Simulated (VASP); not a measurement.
# Si6C in VASP: notebook

Si6C is run at these levels: PBEsol; tasks: relaxation of the atoms.

Everything below comes from runs of VASP 6.6.1. Logs are shortened: lines on timing, memory, paths and dates and some standing lists are left out, and cuts for length are marked.

**1. The cell of the first run**

The cell holds a slab with vacuum, 7 atoms: a = 3.825 Å, b = 3.825 Å, c = 26.121 Å, α = 90.00°, β = 90.00°, γ = 120.00°.

**2. Relaxation of the atoms, PBEsol, collinear spin**

Contents of INCAR:

```
SYSTEM = Si6C
  ALGO = Normal
  DIPOL = 0.5 0.5 0.490
  EDIFF = 1E-6
  EDIFFG = -0.03
  ENCUT = 520
  GGA = PS
  IBRION = 2
  IDIPOL = 3
  ISIF = 2
  ISMEAR = 0
  ISPIN = 2
  KPAR = 4
  LASPH = .TRUE.
  LCHARG = .FALSE.
  LDIPOL = .TRUE.
  LORBIT = 11
  LREAL = .FALSE.
  LWAVE = .FALSE.
  MAGMOM = 0 0 0 0 0 0 2
  NELM = 150
  NSW = 90
  PREC = Accurate
  SIGMA = 0.05
```

Contents of KPOINTS:

```
k-points
0
G
  9 9 1
  0 0 0
```

Contents of POSCAR:

```
Si6C
1.0
    3.8248883485      0.0000000000      0.0000000000
   -1.9124441742      3.3124504764      0.0000000000
    0.0000000000      0.0000000000     26.1211317360
Si C
6 1
Selective dynamics
Direct
    0.6666666667      0.3333333333      0.3254070339  F F F
    0.3333333333      0.6666666667      0.3559122530  F F F
    0.3333333333      0.6666666667      0.4464642100  F F F
    0.6666666667      0.3333333333      0.4756407796  T T T
    0.6666666667      0.3333333333      0.5672640784  T T T
    0.3333333333      0.6666666667      0.5929366659  T T T
    0.3333333333      0.6666666667      0.6649090451  T T T
```

Potentials or basis: VASP PAW PBE potentials, release 64 (Si, C).

Run with:

```sh
> cat potpaw_PBE.64/Si/POTCAR potpaw_PBE.64/C/POTCAR > POTCAR
> mpirun -np 4 vasp_std > vasp.out
```

OUTCAR:

```text
SYSTEM = Si6C
   EDIFF = 1E-6
   EDIFFG = -0.03
   ENCUT = 520
   GGA = PS
   IBRION = 2
   ISIF = 2
   ISMEAR = 0
   ISPIN = 2
   LASPH = .TRUE.
   LORBIT = 11
   LREAL = .FALSE.
   NELM = 150
   NSW = 90
   PREC = Accurate

 ion  position               nearest neighbor table
   1  0.667  0.333  0.325-   2 2.35   2 2.35   2 2.35
   2  0.333  0.667  0.356-   1 2.35   1 2.35   1 2.35   3 2.37
   3  0.333  0.667  0.446-   4 2.34   4 2.34   4 2.34   2 2.37
   4  0.667  0.333  0.476-   3 2.34   3 2.34   3 2.34   5 2.39
   5  0.667  0.333  0.567-   6 2.31   6 2.31   6 2.31   4 2.39
   6  0.333  0.667  0.593-   7 1.88   5 2.31   5 2.31   5 2.31
   7  0.333  0.667  0.665-   6 1.88

  LATTYP: Found a hexagonal cell.
 ALAT       =     3.8248883485
 C/A-ratio  =     6.8292533941

  Lattice vectors:

 A1 = (   3.8248883485,   0.0000000000,   0.0000000000)
 A2 = (  -1.9124441742,   3.3124504764,   0.0000000000)
 A3 = (   0.0000000000,   0.0000000000,  26.1211317360)

Analysis of symmetry for initial positions (statically):
=====================================================================
 Subroutine PRICEL returns:
 Original cell was already a primitive cell.

 Routine SETGRP: Setting up the symmetry group for a
 hexagonal supercell.

 Subroutine GETGRP returns: Found  6 space group operations
 (whereof  6 operations were pure point group operations)
 out of a pool of 24 trial point group operations.

The static configuration has the point symmetry C_3v.

Analysis of symmetry for dynamics (positions and initial velocities):
=====================================================================
 Subroutine PRICEL returns:
 Original cell was already a primitive cell.

 Routine SETGRP: Setting up the symmetry group for a
 hexagonal supercell.

 Subroutine GETGRP returns: Found  6 space group operations
 (whereof  6 operations were pure point group operations)
 out of a pool of 24 trial point group operations.

The dynamic configuration has the point symmetry C_3v.

Analysis of constrained symmetry for selective dynamics:
=====================================================================
 Subroutine PRICEL returns:
 Original cell was already a primitive cell.

 Routine SETGRP: Setting up the symmetry group for a
 hexagonal supercell.

 Subroutine GETGRP returns: Found  6 space group operations
 (whereof  6 operations were pure point group operations)
 out of a pool of 24 trial point group operations.

The constrained configuration has the point symmetry C_3v.

Analysis of structural, dynamic, and magnetic symmetry:
=====================================================================
 Subroutine PRICEL returns:
 Original cell was already a primitive cell.

 Routine SETGRP: Setting up the symmetry group for a
 hexagonal supercell.

 Subroutine GETGRP returns: Found  6 space group operations
 (whereof  6 operations were pure point group operations)
 out of a pool of 24 trial point group operations.

The overall configuration has the point symmetry C_3v.

 Subroutine INISYM returns: Found  6 space group operations
 (whereof  6 operations are pure point group operations),
 and found     1 'primitive' translations

----------------------------------------------------------------------------------------

                                     Primitive cell

  volume of cell :     330.9483

  direct lattice vectors                    reciprocal lattice vectors
     3.824888349  0.000000000  0.000000000     0.261445540  0.150945653  0.000000000
    -1.912444174  3.312450476  0.000000000     0.000000000  0.301891306  0.000000000
     0.000000000  0.000000000 26.121131736     0.000000000  0.000000000  0.038283180

  length of vectors
     3.824888349  3.824888348 26.121131736     0.301891306  0.301891306  0.038283180

  position of ions in fractional coordinates (direct lattice)
     0.666666667  0.333333333  0.325407034
     0.333333333  0.666666667  0.355912253
     0.333333333  0.666666667  0.446464210
     0.666666667  0.333333333  0.475640780
     0.666666667  0.333333333  0.567264078
     0.333333333  0.666666667  0.592936666
     0.333333333  0.666666667  0.664909045

  ion indices of the primitive-cell ions
   primitive index   ion index
                 1           1
                 2           2
                 3           3
                 4           4
                 5           5
                 6           6
                 7           7

[... 34 lines left out ...]
  0.222222  0.111111  0.000000     12.000000
  0.333333  0.111111  0.000000     12.000000
  0.444444  0.111111  0.000000      6.000000
  0.222222  0.222222  0.000000      6.000000
  0.333333  0.222222  0.000000     12.000000
  0.333333  0.333333  0.000000      2.000000
   k-points           NKPTS =     12   k-points in BZ     NKDIM =     12   number of bands    NBANDS=     19
   number of dos      NEDOS =    301   number of ions     NIONS =      7
   total plane-waves  NPLWV = 153664
   dimension x,y,z NGX =    28 NGY =   28 NGZ =  196
   dimension x,y,z NGXF=    56 NGYF=   56 NGZF=  392
   ions per type =               6   1
   NGX,Y,Z   is equivalent  to a cutoff of  12.17, 12.17, 12.47 a.u.
   NGXF,Y,Z  is equivalent  to a cutoff of  24.34, 24.34, 24.95 a.u.
 SYSTEM =  Si6C
   PREC   = accura    normal or accurate (medium, high low for compatibility)
   ISTART =      0    job   : 0-new  1-cont  2-samecut
   ICHARG =      2    charge: 1-file 2-atom 10-const
   ISPIN  =      2    spin polarized calculation?
   LNONCOLLINEAR =      F non collinear calculations
   LSORBIT =      F    spin-orbit coupling
   LASPH  =      T    aspherical Exc in radial PAW
   ENCUT  =  520.0 eV  38.22 Ry    6.18 a.u.   7.11  7.11 48.57*2*pi/ulx,y,z
   NELM   =    150;   NELMIN=  2; NELMDL= -5     # of ELM steps
   EDIFF  = 0.1E-05   stopping-criterion for ELM
   LREAL  =      F    real-space projection
   EDIFFG = -.3E-01   stopping-criterion for IOM
   NSW    =     90    number of steps for IOM
   IBRION =      2    ionic relax: 0-MD 1-quasi-New 2-CG
   NFREE  =      1    steps in history (QN), initial steepest desc. (CG)
   ISIF   =      2    stress and relaxation
   ISYM   =      2    0-nonsym 1-usesym 2-fastsym
   POTIM  = 0.5000    time-step for ionic-motion
   TEBEG  =    0.0;   TEEND  =   0.0 temperature during run
   PSTRESS=    0.0 pullay stress
   NELECT =      28.0000    total number of electrons
   NUPDOWN=      -1.0000    fix difference up-down
   EMIN   =  10.00;   EMAX   =-10.00  energy-range for DOS
   EFERMI =   0.00;   METHOD = LEGACY
   ISMEAR =     0;   SIGMA  =   0.05  broadening in eV -4-tet -1-fermi 0-gaus
   EFERMI_NEDOS =   21; number of points for ismear=-14 and -15
   IALGO  =     38    algorithm
   IMIX   =      4    mixing-type and parameters
     AMIX     =   0.40;   BMIX     =  1.00
     AMIX_MAG =   1.60;   BMIX_MAG =  1.00
  volume/ion in A,a.u.               =      47.28       319.05
  Fermi-wavevector in a.u.,A,eV,Ry     =   0.718689  1.358125  7.027591  0.516513
  Thomas-Fermi vector in A             =   1.807691
   LORBIT       =     11    0 simple, 1 ext, 2 COOP (PROOUT), +10 PAW based schemes
   GGA     = PS    functional components
   LHFCALC =     F    Hartree Fock is set to
   AEXX    =    0.0000 exact exchange contribution
   IVDW    =     0    specifies the selected vdW correction
   LEPSILON=     F    determine dielectric tensor
   LRPA    =     F    only Hartree local field effects (RPA)
 conjugate gradient relaxation of ions
 spin polarized calculation
 Gauss-broadening in eV      SIGMA  =   0.05
  energy-cutoff  :      520.00
  volume of cell :      330.95
 maximum number of plane-waves:      8961
   NGX = 15   NGY = 15   NGZ = 97

--------------------------------------- Ionic step        1  -------------------------------------------

 number of electron      27.9999997 magnetization       1.0250470

 Free energy of the ion-electron system (eV)
  ---------------------------------------------------
  ext. energy  EPLUGINS =         0.00000000
  ---------------------------------------------------
  free energy    TOTEN  =       -36.35062215 eV

  energy without entropy =      -36.34260597  energy(sigma->0) =      -36.34661406

------------------------ aborting loop because EDIFF is reached ----------------------------------------

  FORCE on cell =-STRESS in cart. coord.  units (eV):
  Direction    XX          YY          ZZ          XY          YZ          ZX
  --------------------------------------------------------------------------------------
  -------------------------------------------------------------------------------------
  Total        0.3534394      0.3534394      0.9430836      0.0000000      0.0000000     -0.0000000
  in kB        1.7110605      1.7110605      4.5656291      0.0000000      0.0000000     -0.0000000
  external PRESSURE =       2.6625834 kB  Pullay stress =       0.0000000 kB
[... 104 lines left out ...]
  FREE ENERGIE OF THE ION-ELECTRON SYSTEM (eV)
  ---------------------------------------------------
  free  energy   TOTEN  =       -36.3893065717 eV

  energy  without entropy=      -36.3810642098  energy(sigma->0) =      -36.38518539

[... ionic steps 4 to 14 ...]

--------------------------------------- Ionic step       15  -------------------------------------------

 number of electron      27.9999998 magnetization       1.0351716

------------------------ aborting loop because EDIFF is reached ----------------------------------------
[... 77 lines left out ...]
--------------------------------------- Ionic step       17  -------------------------------------------

 number of electron      27.9999998 magnetization       1.0323952

 dipolmoment           0.000000      0.000000      0.187104 electrons x Angstroem

 Free energy of the ion-electron system (eV)
  ---------------------------------------------------
  ext. energy  EPLUGINS =         0.00000000
  ---------------------------------------------------
  free energy    TOTEN  =       -36.43173999 eV

  energy without entropy =      -36.42445203  energy(sigma->0) =      -36.42809601

 E-fermi :  -1.5758     XC(G=0):  -4.4234

 val. band max:       -1.5839944567   @ k =   0.3333   0.1111   0.0000
 cond. band min:      -1.5497941363   @ k =   0.2222   0.0000   0.0000
 fundamental gap:      0.0342003204
 Fermi energy:        -1.5758399742

 spin component 1

 k-point     1 :       0.0000    0.0000    0.0000
  band No.  band energies     occupation
      1     -13.5188      1.00000
      2     -12.9312      1.00000
      3     -11.8773      1.00000
      4     -10.5576      1.00000
      5      -7.2552      1.00000
      6      -4.8974      1.00000
[... 240 lines left out ...]
      5      -8.3486      1.00000
      6      -8.2331      1.00000
[... 11 lines left out ...]
     18       1.2364      0.00000
     19       2.3276      0.00000
 Fermi energy:        -1.5758399742

 spin component 2

 k-point     1 :       0.0000    0.0000    0.0000
  band No.  band energies     occupation
      1     -13.3758      1.00000
      2     -12.7530      1.00000
      3     -11.7645      1.00000
      4      -9.9815      1.00000
      5      -7.1457      1.00000
      6      -4.7546      1.00000
[... 253 lines left out ...]
     18       1.3184      0.00000
     19       2.4852      0.00000

------------------------ aborting loop because EDIFF is reached ----------------------------------------

 vacuum level on the upper side and lower side of the slab       (xc-potential included)         1.286        -1.331

  FORCE on cell =-STRESS in cart. coord.  units (eV):
  Direction    XX          YY          ZZ          XY          YZ          ZX
  --------------------------------------------------------------------------------------
  -------------------------------------------------------------------------------------
  Total       -0.8421296     -0.8421296     -0.0319534     -0.0000000      0.0000000      0.0000000
  in kB       -4.0768937     -4.0768937     -0.1546918     -0.0000000      0.0000000      0.0000000
  external PRESSURE =      -2.7694931 kB  Pullay stress =       0.0000000 kB
[... 22 lines left out ...]
  FREE ENERGIE OF THE ION-ELECTRON SYSTEM (eV)
  ---------------------------------------------------
  free  energy   TOTEN  =       -36.4317399881 eV

  energy  without entropy=      -36.4244520346  energy(sigma->0) =      -36.42809601

 reached required accuracy - stopping structural energy minimisation

 vacuum level on the upper side and lower side of the slab         5.850         3.189

 total charge

# of ion       s       p       d       tot
------------------------------------------
    1        0.805   0.843   0.000   1.648
    2        0.758   0.918   0.000   1.676
    3        0.766   0.910   0.000   1.676
    4        0.761   0.924   0.000   1.686
    5        0.773   0.892   0.000   1.665
    6        0.765   0.963   0.000   1.728
    7        1.021   1.063   0.000   2.084
--------------------------------------------------
tot          5.649   6.514   0.000  12.163

 magnetization (x)

# of ion       s       p       d       tot
------------------------------------------
    1       -0.001   0.004   0.000   0.003
    2        0.003   0.003   0.000   0.005
    3        0.004   0.005   0.000   0.008
    4        0.003   0.017   0.000   0.020
    5        0.016  -0.007   0.000   0.008
    6       -0.006  -0.011   0.000  -0.017
    7        0.020   0.405   0.000   0.425
--------------------------------------------------
tot          0.038   0.414   0.000   0.452
```

It took 21 min on 4 MPI ranks of Intel Xeon 6975P-C (Granite Rapids), shared host; peak memory 0.61 GiB.

What came out:

```yaml
Free_energy: -36.4317 eV
Energy_gained_by_relaxing: 11.6 meV/atom
Ionic_steps: 17
Net_moment: 1.03 μB per cell
Site_moments: Si +0.00, +0.01, +0.02, -0.02 (each value once); C +0.42 μB
Valence_electrons_inside_the_program's_atomic_spheres: Si 1.65, 1.68, 1.69, 1.67, 1.73 (each value once); C 2.08
```

Step by step:
```
step  energy change (eV)  largest force on free atoms (eV/Å)  pressure (GPa)
   1              0.0000                              0.9305            0.27
   2             -0.0386                              0.6357            0.37
   3             -0.0387                              0.6676            0.38
   4             -0.0558                              0.2731            0.23
   5             -0.0582                              0.2701            0.16
   6             -0.0651                              0.1582            0.10
   7             -0.0662                              0.1642            0.07
   8             -0.0688                              0.1482            0.05
   9             -0.0708                              0.2477            0.03
  10             -0.0723                              0.2116            0.01
  11             -0.0758                              0.1056           -0.06
  12             -0.0790                              0.1499           -0.20
  13             -0.0790                              0.1695           -0.21
  14             -0.0803                              0.1120           -0.24
  15             -0.0809                              0.0671           -0.29
  16             -0.0810                              0.0664           -0.29
  17             -0.0811                              0.0289           -0.28
```

Final structure:
```cif
data_structure
_symmetry_space_group_name_H-M 'P 1'
_symmetry_Int_Tables_number 1
_cell_length_a 3.8249
_cell_length_b 3.8249
_cell_length_c 26.1211
_cell_angle_alpha 90.000
_cell_angle_beta 90.000
_cell_angle_gamma 120.000
_cell_volume 330.95
loop_
_atom_site_label
_atom_site_type_symbol
_atom_site_fract_x
_atom_site_fract_y
_atom_site_fract_z
_atom_site_occupancy
Si1 Si 0.66667 0.33333 0.32541 1
Si2 Si 0.33333 0.66667 0.35591 1
Si3 Si 0.33333 0.66667 0.44646 1
Si4 Si 0.66667 0.33333 0.47664 1
Si5 Si 0.66667 0.33333 0.56767 1
Si6 Si 0.33333 0.66667 0.59984 1
C1 C 0.33333 0.66667 0.67133 1
```

Caveat: a moment this small can come from the mesh or the smearing; the PAW data sets were made with another functional, which shifts forces and pressure a little.

**3. Relaxation of the atoms, PBEsol, collinear spin**

Contents of INCAR:

```
PREC     = Accurate       # precision mode
ENCUT    = 520            # plane-wave cutoff, eV
EDIFF    = 1E-6           # SCF threshold, eV
ISMEAR   = 0              # smearing method
SIGMA    = 0.05           # smearing width, eV
LREAL    = F              # projectors in reciprocal space
LASPH    = T              # aspherical terms in the spheres
NELM     = 150            # most SCF steps
ALGO     = Normal         # electronic algorithm
ISIF     = 2              # what is computed and relaxed
LWAVE    = F              # write WAVECAR
LCHARG   = F              # write CHGCAR
ISPIN    = 2              # spin polarisation
MAGMOM   = 0 0 0 0 0 0 2  # initial moments
LORBIT   = 11             # projections on sites
LDIPOL   = T            
IDIPOL   = 3            
DIPOL    = 0.5 0.5 0.474
GGA      = PS             # functional
IBRION   = 2              # ionic algorithm
NSW      = 90             # ionic steps
EDIFFG   = -0.03          # ionic threshold
KPAR     = 4
```

Contents of KPOINTS:

```
Automatic mesh
0
Gamma
  9 9 1
```

Changes to POSCAR since step 2:

```diff
@@ -15,2 +15,2 @@
     0.3333333333      0.6666666667      0.5929366659  T T T
-    0.3333333333      0.6666666667      0.6649090451  T T T
+    0.0000000000      0.0000000000      0.5561848126  T T T
```

Potentials or basis: VASP PAW PBE potentials, release 64 (Si, C).

Run with:

```sh
> cat potpaw_PBE.64/Si/POTCAR potpaw_PBE.64/C/POTCAR > POTCAR
> mpirun -np 4 vasp_std > vasp.out
```

It took 34 min on 4 MPI ranks of Intel Xeon 6975P-C (Granite Rapids), shared host; peak memory 0.6 GiB.

It converged, with:

| Property | Result |
| --- | --- |
| Free energy | -38.1044 eV |
| Energy gained by relaxing | 113.8 meV/atom |
| Ionic steps | 32 |
| Net moment | -0.84 μB per cell |
| Site moments | Si -0.20, -0.02, -0.04, -0.01, -0.00 (each value once); C -0.01 μB |
| Valence electrons inside the program's atomic spheres | Si 1.65, 1.68, 1.69, 1.70, 1.53, 1.51; C 2.14 |

Step by step:
| step | energy change (eV) | largest force on free atoms (eV/Å) | pressure (GPa) |
| --- | --- | --- | --- |
| 1 | 0.0000 | 1.0509 | 0.13 |
| 2 | -0.0970 | 1.0072 | 0.01 |
| 3 | -0.2554 | 1.2053 | -0.20 |
| 4 | 0.3237 | 6.1775 | -0.02 |
| 5 | -0.2649 | 1.4215 | -0.23 |
| 6 | -0.3350 | 1.0361 | -0.40 |
| 7 | -0.4349 | 0.5789 | -0.82 |
| 8 | -0.4365 | 0.5943 | -0.89 |
| 9 | -0.4523 | 0.5844 | -0.91 |
| 10 | -0.4973 | 0.6115 | -0.98 |
| 11 | -0.5828 | 0.6378 | -1.13 |
| 12 | -0.6912 | 1.0692 | -1.40 |
| 13 | -0.7007 | 1.2251 | -1.51 |
| 14 | -0.7141 | 1.1586 | -1.54 |
| 15 | -0.7463 | 0.9519 | -1.63 |
| 16 | -0.7761 | 0.5070 | -1.80 |
| 17 | -0.7766 | 0.4318 | -1.83 |
| 18 | -0.7802 | 0.3736 | -1.82 |
| 19 | -0.7882 | 0.1871 | -1.81 |
| 20 | -0.7913 | 0.2178 | -1.76 |
| 21 | -0.7924 | 0.1273 | -1.78 |
| 22 | -0.7936 | 0.1045 | -1.79 |
| 23 | -0.7947 | 0.1042 | -1.81 |
| 24 | -0.7953 | 0.0645 | -1.83 |
| 25 | -0.7955 | 0.0384 | -1.85 |
| 26 | -0.7957 | 0.0374 | -1.86 |
| 27 | -0.7959 | 0.0721 | -1.89 |
| 28 | -0.7960 | 0.0647 | -1.89 |
| 29 | -0.7963 | 0.0424 | -1.91 |
| 30 | -0.7965 | 0.0690 | -1.94 |
| 31 | -0.7967 | 0.0557 | -1.95 |
| 32 | -0.7969 | 0.0273 | -1.98 |

Final structure:
```
CELL_PARAMETERS angstrom
3.82489 0.00000 0.00000
-1.91244 3.31245 0.00000
0.00000 0.00000 26.12113
ATOMIC_POSITIONS crystal
Si 0.66667 0.33333 0.32541
Si 0.33333 0.66667 0.35591
Si 0.33333 0.66667 0.44646
Si 0.66667 0.33333 0.47607
Si 0.66667 0.33333 0.56579
Si 0.33333 0.66667 0.61938
C 0.00000 0.00000 0.58934
```

Levels at points of the mesh, in eV from the Fermi level:
Spin up:
| k point | band 10 | band 11 | band 12 | band 13 | band 14 | band 15 | band 16 | band 17 |
| --- | --- | --- | --- | --- | --- | --- | --- | --- |
| (0.00, 0.00, 0.00) | -1.12 | -1.12 | -0.41 | -0.41 | 0.01 | 0.01 | 0.46 | 0.96 |
Spin down:
| k point | band 11 | band 12 | band 13 | band 14 | band 15 | band 16 | band 17 | band 18 |
| --- | --- | --- | --- | --- | --- | --- | --- | --- |
| (0.00, 0.00, 0.00) | -1.19 | -0.50 | -0.50 | -0.07 | -0.07 | 0.02 | 0.89 | 1.43 |

Caveat: a moment this small can come from the mesh or the smearing; the PAW data sets were made with another functional, which shifts forces and pressure a little.
